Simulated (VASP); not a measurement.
# CsNiSn (P4/mmm) in VASP: further runs

CsNiSn is run at these levels: PBE; tasks: relaxation of cell and atoms.

Program: VASP 6.6.1. These are calculated values, not measurements. Logs are shortened: lines on timing, memory, paths and dates and some standing lists are left out, and cuts for length are marked.

**1. The cell of the first run**

The structure is tetragonal, space group P4/mmm (No. 123). The conventional cell has a = 3.642 Å, b = 3.642 Å, c = 7.224 Å, α = 90.00°, β = 90.00°, γ = 90.00°. Within 4.7 Å of Cs (site symmetry 4/mmm) lie 2 Sn at 3.61 Å and 4 Cs at 3.64 Å and 8 Ni at 4.44 Å. Ni (site symmetry 4/mmm) has 4 Sn at 2.58 Å within 3.4 Å. Sn (site symmetry 4/mmm) has 4 Ni at 2.58 Å within 3.4 Å.

The cell was generated, and may not be a known phase.

**2. Relaxation of cell and atoms, PBE**

Contents of INCAR:

```
  ALGO = Normal
  EDIFF = 1E-6
  EDIFFG = -0.04
  ENCUT = 600
  GGA = PE
  IBRION = 2
  ISIF = 3
  ISMEAR = 0
  LASPH = T
  LCHARG = F
  LREAL = F
  LWAVE = F
  NELM = 100
  NSW = 90
  PREC = Accurate
  SIGMA = 0.1
```

Contents of KPOINTS:

```
k-points
0
Gamma
  6 6 4
```

Contents of POSCAR:

```
CsNiSn
1.0
    3.6424131191      0.0000000000      0.0000000000
    0.0000000000      3.6424131191      0.0000000000
    0.0000000000      0.0000000000      7.2240847816
Cs Ni Sn
1 1 1
Direct
    0.0000000000      0.0000000000      0.0000000000
    0.5000000000      0.5000000000      0.5000000000
    0.0000000000      0.0000000000      0.5000000000
```

Potentials or basis: VASP PAW PBE potentials, release 64 (Cs_sv, Ni, Sn_d).

Run with:

```sh
$ cat potpaw_PBE.64/Cs_sv/POTCAR potpaw_PBE.64/Ni/POTCAR potpaw_PBE.64/Sn_d/POTCAR > POTCAR
$ mpirun -np 1 vasp_std > vasp.out
```

OUTCAR:

```text
EDIFF = 1E-6
   EDIFFG = -0.04
   ENCUT = 600
   GGA = PE
   IBRION = 2
   ISIF = 3
   ISMEAR = 0
   LASPH = T
   LREAL = F
   NELM = 100
   NSW = 90
   PREC = Accurate

 ion  position               nearest neighbor table
   1  0.000  0.000  0.000-
   2  0.500  0.500  0.500-   3 2.58   3 2.58   3 2.58   3 2.58
   3  0.000  0.000  0.500-   2 2.58   2 2.58   2 2.58   2 2.58

  LATTYP: Found a simple tetragonal cell.
 ALAT       =     3.6424131191
 C/A-ratio  =     1.9833238420

  Lattice vectors:

 A1 = (   3.6424131191,   0.0000000000,   0.0000000000)
 A2 = (   0.0000000000,   3.6424131191,   0.0000000000)
 A3 = (   0.0000000000,   0.0000000000,   7.2240847816)

Analysis of symmetry for initial positions (statically):
=====================================================================
 Subroutine PRICEL returns:
 Original cell was already a primitive cell.

 Routine SETGRP: Setting up the symmetry group for a
 simple tetragonal supercell.

 Subroutine GETGRP returns: Found 16 space group operations
 (whereof 16 operations were pure point group operations)
 out of a pool of 16 trial point group operations.

The static configuration has the point symmetry D_4h.

Analysis of symmetry for dynamics (positions and initial velocities):
=====================================================================
 Subroutine PRICEL returns:
 Original cell was already a primitive cell.

 Routine SETGRP: Setting up the symmetry group for a
 simple tetragonal supercell.

 Subroutine GETGRP returns: Found 16 space group operations
 (whereof 16 operations were pure point group operations)
 out of a pool of 16 trial point group operations.

The dynamic configuration has the point symmetry D_4h.

 Subroutine INISYM returns: Found 16 space group operations
 (whereof 16 operations are pure point group operations),
 and found     1 'primitive' translations

----------------------------------------------------------------------------------------

                                     Primitive cell

  volume of cell :      95.8432

  direct lattice vectors                    reciprocal lattice vectors
     3.642413119  0.000000000  0.000000000     0.274543268  0.000000000  0.000000000
     0.000000000  3.642413119  0.000000000     0.000000000  0.274543268  0.000000000
     0.000000000  0.000000000  7.224084782     0.000000000  0.000000000  0.138425839

  length of vectors
     3.642413119  3.642413119  7.224084782     0.274543268  0.274543268  0.138425839

  position of ions in fractional coordinates (direct lattice)
     0.000000000  0.000000000  0.000000000
     0.500000000  0.500000000  0.500000000
     0.000000000  0.000000000  0.500000000

  ion indices of the primitive-cell ions
   primitive index   ion index
                 1           1
                 2           2
                 3           3

----------------------------------------------------------------------------------------

 KPOINTS: k-points

Automatic generation of k-mesh.
 Grid dimensions read from file:
 generate k-points for:    6    6    4

 Generating k-lattice:

  Cartesian coordinates                     Fractional coordinates (reciprocal lattice)
     0.045757211  0.000000000  0.000000000     0.166666667  0.000000000  0.000000000
     0.000000000  0.045757211  0.000000000     0.000000000  0.166666667  0.000000000
     0.000000000  0.000000000  0.034606460     0.000000000  0.000000000  0.250000000

  Length of vectors
     0.045757211  0.045757211  0.034606460

  Shift w.r.t. Gamma in fractional coordinates (k-lattice)
     0.000000000  0.000000000  0.000000000

 Subroutine IBZKPT returns following result:
 ===========================================

 Found     30 irreducible k-points:

 Following reciprocal coordinates:
            Coordinates               Weight
  0.000000  0.000000  0.000000      1.000000
  0.166667  0.000000  0.000000      4.000000
  0.333333  0.000000  0.000000      4.000000
  0.500000  0.000000  0.000000      2.000000
  0.166667  0.166667  0.000000      4.000000
  0.333333  0.166667  0.000000      8.000000
[... 16 lines left out ...]
  0.333333  0.000000  0.500000      4.000000
  0.500000  0.000000  0.500000      2.000000
 [... further k-points ...]
   k-points           NKPTS =     30   k-points in BZ     NKDIM =     30   number of bands    NBANDS=     20
   number of dos      NEDOS =    301   number of ions     NIONS =      3
   total plane-waves  NPLWV =  54000
   dimension x,y,z NGX =    30 NGY =   30 NGZ =   60
   dimension x,y,z NGXF=    60 NGYF=   60 NGZF=  120
   ions per type =               1   1   1
   NGX,Y,Z   is equivalent  to a cutoff of  13.69, 13.69, 13.81 a.u.
   NGXF,Y,Z  is equivalent  to a cutoff of  27.39, 27.39, 27.62 a.u.
 SYSTEM =  unknown system
   PREC   = accura    normal or accurate (medium, high low for compatibility)
   ISTART =      0    job   : 0-new  1-cont  2-samecut
   ICHARG =      2    charge: 1-file 2-atom 10-const
   ISPIN  =      1    spin polarized calculation?
   LNONCOLLINEAR =      F non collinear calculations
   LSORBIT =      F    spin-orbit coupling
   LASPH  =      T    aspherical Exc in radial PAW
   ENCUT  =  600.0 eV  44.10 Ry    6.64 a.u.   7.27  7.27 14.43*2*pi/ulx,y,z
   NELM   =    100;   NELMIN=  2; NELMDL= -5     # of ELM steps
   EDIFF  = 0.1E-05   stopping-criterion for ELM
   LREAL  =      F    real-space projection
   EDIFFG = -.4E-01   stopping-criterion for IOM
   NSW    =     90    number of steps for IOM
   IBRION =      2    ionic relax: 0-MD 1-quasi-New 2-CG
   NFREE  =      1    steps in history (QN), initial steepest desc. (CG)
   ISIF   =      3    stress and relaxation
   ISYM   =      2    0-nonsym 1-usesym 2-fastsym
   POTIM  = 0.5000    time-step for ionic-motion
   TEBEG  =    0.0;   TEEND  =   0.0 temperature during run
   PSTRESS=    0.0 pullay stress
   NELECT =      33.0000    total number of electrons
   NUPDOWN=      -1.0000    fix difference up-down
   EMIN   =  10.00;   EMAX   =-10.00  energy-range for DOS
   EFERMI =   0.00;   METHOD = LEGACY
   ISMEAR =     0;   SIGMA  =   0.10  broadening in eV -4-tet -1-fermi 0-gaus
   EFERMI_NEDOS =   21; number of points for ismear=-14 and -15
   IALGO  =     38    algorithm
   IMIX   =      4    mixing-type and parameters
     AMIX     =   0.40;   BMIX     =  1.00
     AMIX_MAG =   1.60;   BMIX_MAG =  1.00
  volume/ion in A,a.u.               =      31.95       215.59
  Fermi-wavevector in a.u.,A,eV,Ry     =   1.147429  2.168326 17.913332  1.316593
  Thomas-Fermi vector in A             =   2.284109
   LORBIT       =      0    0 simple, 1 ext, 2 COOP (PROOUT), +10 PAW based schemes
   GGA     = PE    functional components
   LHFCALC =     F    Hartree Fock is set to
   AEXX    =    0.0000 exact exchange contribution
   IVDW    =     0    specifies the selected vdW correction
   LEPSILON=     F    determine dielectric tensor
   LRPA    =     F    only Hartree local field effects (RPA)
 conjugate gradient relaxation of ions
 non-spin polarized calculation
 Gauss-broadening in eV      SIGMA  =   0.10
  energy-cutoff  :      600.00
  volume of cell :       95.84
 maximum number of plane-waves:      3226
 NGX is ok and might be reduce to    30

--------------------------------------- Ionic step        1  -------------------------------------------

 number of electron      33.0000013 magnetization

 Free energy of the ion-electron system (eV)
  ---------------------------------------------------
  ext. energy  EPLUGINS =         0.00000000
  ---------------------------------------------------
  free energy    TOTEN  =        -9.45438177 eV

  energy without entropy =       -9.43275362  energy(sigma->0) =       -9.44356769

------------------------ aborting loop because EDIFF is reached ----------------------------------------

  FORCE on cell =-STRESS in cart. coord.  units (eV):
  Direction    XX          YY          ZZ          XY          YZ          ZX
  --------------------------------------------------------------------------------------
  -------------------------------------------------------------------------------------
  Total       -0.0549294     -0.0549294      0.2736817      0.0000000     -0.0000000      0.0000000
  in kB       -0.9182358     -0.9182358      4.5750419      0.0000000     -0.0000000      0.0000000
  external PRESSURE =       0.9128568 kB  Pullay stress =       0.0000000 kB

 VOLUME and BASIS-vectors are now :
 -----------------------------------------------------------------------------
  energy-cutoff  :      600.00
  volume of cell :       95.84
      direct lattice vectors                 reciprocal lattice vectors
     3.642413119  0.000000000  0.000000000     0.274543268  0.000000000  0.000000000
     0.000000000  3.642413119  0.000000000     0.000000000  0.274543268  0.000000000
     0.000000000  0.000000000  7.224084782     0.000000000  0.000000000  0.138425839
[... 38 lines left out ...]
 POSITION                                       TOTAL-FORCE (eV/Angst)
 -----------------------------------------------------------------------------------
      0.00000      0.00000      0.00000         0.000000      0.000000      0.000000
      1.81960      1.81960      3.62794        -0.000000     -0.000000      0.000000
     -0.00000     -0.00000      3.62794        -0.000000     -0.000000      0.000000
 -----------------------------------------------------------------------------------
    total drift:                                0.000000      0.000000      0.000000

  FREE ENERGIE OF THE ION-ELECTRON SYSTEM (eV)
  ---------------------------------------------------
  free  energy   TOTEN  =        -9.4553655722 eV

  energy  without entropy=       -9.4334780742  energy(sigma->0) =       -9.44442182

--------------------------------------- Ionic step        3  -------------------------------------------

 number of electron      33.0000011 magnetization

 Free energy of the ion-electron system (eV)
  ---------------------------------------------------
  ext. energy  EPLUGINS =         0.00000000
  ---------------------------------------------------
  free energy    TOTEN  =        -9.45569730 eV

  energy without entropy =       -9.43363473  energy(sigma->0) =       -9.44466601

 E-fermi :   4.6750     XC(G=0):  -8.9574

 val. band max:        4.6711136399   @ k =   0.5000   0.3333   0.5000
 cond. band min:       4.6911223217   @ k =   0.1667   0.0000   0.5000
 fundamental gap:      0.0200086818
 Fermi energy:         4.6750290035

 k-point     1 :       0.0000    0.0000    0.0000
  band No.  band energies     occupation
      1     -19.3515      2.00000
      2     -16.7475      2.00000
      3     -16.6440      2.00000
      4     -16.6422      2.00000
      5     -16.6422      2.00000
      6     -16.6398      2.00000
[... 12 lines left out ...]
     19       6.6775      0.00000
     20       6.6775      0.00000
[... 507 lines left out ...]
 k-point    24 :       0.5000    0.0000    0.5000
  band No.  band energies     occupation
      1     -19.1009      2.00000
      2     -16.7276      2.00000
      3     -16.6648      2.00000
      4     -16.6476      2.00000
      5     -16.6392      2.00000
      6     -16.5703      2.00000
[... 12 lines left out ...]
     19       6.5006      0.00000
     20       6.5583      0.00000

 [... further k-points ...]

------------------------ aborting loop because EDIFF is reached ----------------------------------------

  FORCE on cell =-STRESS in cart. coord.  units (eV):
  Direction    XX          YY          ZZ          XY          YZ          ZX
  --------------------------------------------------------------------------------------
  -------------------------------------------------------------------------------------
  Total       -0.0010702     -0.0010702      0.0194360      0.0000000      0.0000000      0.0000000
  in kB       -0.0178017     -0.0178017      0.3232991      0.0000000      0.0000000      0.0000000
  external PRESSURE =       0.0958986 kB  Pullay stress =       0.0000000 kB

 VOLUME and BASIS-vectors are now :
 -----------------------------------------------------------------------------
  energy-cutoff  :      600.00
  volume of cell :       96.32
      direct lattice vectors                 reciprocal lattice vectors
     3.636318469  0.000000000  0.000000000     0.275003416  0.000000000  0.000000000
     0.000000000  3.636318469 -0.000000000     0.000000000  0.275003416  0.000000000
    -0.000000000 -0.000000000  7.284310678     0.000000000  0.000000000  0.137281349

 POSITION                                       TOTAL-FORCE (eV/Angst)
 -----------------------------------------------------------------------------------
      0.00000      0.00000      0.00000         0.000000      0.000000      0.000000
      1.81816      1.81816      3.64216        -0.000000     -0.000000      0.000000
     -0.00000     -0.00000      3.64216        -0.000000     -0.000000      0.000000
 -----------------------------------------------------------------------------------
    total drift:                                0.000000      0.000000      0.000000

  FREE ENERGIE OF THE ION-ELECTRON SYSTEM (eV)
  ---------------------------------------------------
  free  energy   TOTEN  =        -9.4556972983 eV

  energy  without entropy=       -9.4336347254  energy(sigma->0) =       -9.44466601

 reached required accuracy - stopping structural energy minimisation
```

Run time: 63 s. Hardware: 1 thread of AMD EPYC 9R45 (Zen 5), shared host; peak memory 0.25 GiB.

Results:

| Quantity | Value |
| --- | --- |
| Free energy | -9.4557 eV |
| Relaxed volume | 32.11 Å³/atom |
| Relaxed cell | a = 3.636 Å, b = 3.636 Å, c = 7.284 Å, α = 90.00°, β = 90.00°, γ = 90.00° |
| Space group after relaxing (to 0.1 Å) | P4/mmm (No. 123) |
| Energy gained by relaxing | 0.4 meV/atom |
| Ionic steps | 3 |
| Pressure after relaxing | 0.0 GPa |
| Band gap on the k mesh | zero (an odd number of electrons rules out a gap without spin polarisation) |

Step by step:
```tsv
step	energy change (eV)	largest force (eV/Å)	pressure (GPa)	volume (Å³)
1	0.0000	0.0000	0.09	95.84
2	-0.0010	0.0000	0.05	96.10
3	-0.0013	0.0000	0.01	96.32
```

Final structure:
```
Cs Ni Sn
1.0
     3.63632    0.00000    0.00000
     0.00000    3.63632    0.00000
     0.00000    0.00000    7.28431
Cs Ni Sn
1 1 1
Direct
  0.00000 0.00000 0.00000
  0.50000 0.50000 0.50000
  0.00000 0.00000 0.50000
```

Caveat: spin-orbit coupling is left out, which moves the levels of the heavy elements. Spin polarisation is off, so any magnetic state and its effect on volume and gap are missing.

(Part 1 of 2 ends here.)

The gap in the log of VASP goes by the Fermi energy; the results here count the filled bands.